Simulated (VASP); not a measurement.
The system is TiTe2.

```
Ti Te
1.0
     3.73823    0.00000    0.00000
    -1.86911    3.23740    0.00000
     0.00000    0.00000    6.29394
Ti Te
1 2
Direct
  0.00000 0.00000 0.00000
  0.33333 0.66667 0.26618
  0.66667 0.33333 0.73382
```

```yaml
Program: VASP 6.6.1
Task: relaxation of shape and atoms at fixed volume
Functional: BLYP
Dispersion: D3(BJ)
Potentials_or_basis: VASP PAW PBE potentials, release 64 (Ti_sv, Te)
Cutoff: 500 eV
k_mesh: 8 × 8 × 4
Occupations: gaussian, width 0.05 eV
Spin: no spin polarisation
```

At the start: pressure 1.4 GPa; volume 25.39 Å³/atom.

Task: How do energy, volume and symmetry change on relaxing?

Result: Over 5 steps the energy falls by 4.1 meV/atom; space group P-3m1 (No. 164, to 0.1 Å) before and after.

The path:
```tsv
step	energy change (eV)	largest force (eV/Å)	pressure (GPa)	volume (Å³)
1	0.0000	0.3796	1.38	76.17
2	-0.0098	0.1559	0.70	76.17
3	-0.0116	0.0081	0.24	76.17
4	-0.0116	0.0155	0.25	76.17
5	-0.0122	0.0099	0.24	76.17
```

Final structure:
```yaml
crystal:
  lattice:
    - [3.73820, 0.00000, 0.00000]
    - [-1.86910, 3.23737, 0.00000]
    - [0.00000, 0.00000, 6.29405]
  atoms:
    - { symbol: Ti, position: [0.00000, 0.00000, 0.00000] }
    - { symbol: Te, position: [0.33333, 0.66667, 0.27122] }
    - { symbol: Te, position: [0.66667, 0.33333, 0.72878] }
```

Caveat: the dispersion term is far too large for a dense solid, which distorts pressure and volume; the PAW data sets were made with another functional, which shifts forces and pressure a little.

Cost: the BLYP+D3(BJ) cell relaxation behind this (3 atoms in its input) took 4.1 min of wall time on one MPI rank of Intel Xeon 8481C. Launch command: `mpirun -np 1 vasp_std > vasp.out`. The host was shared, so the time is rough.
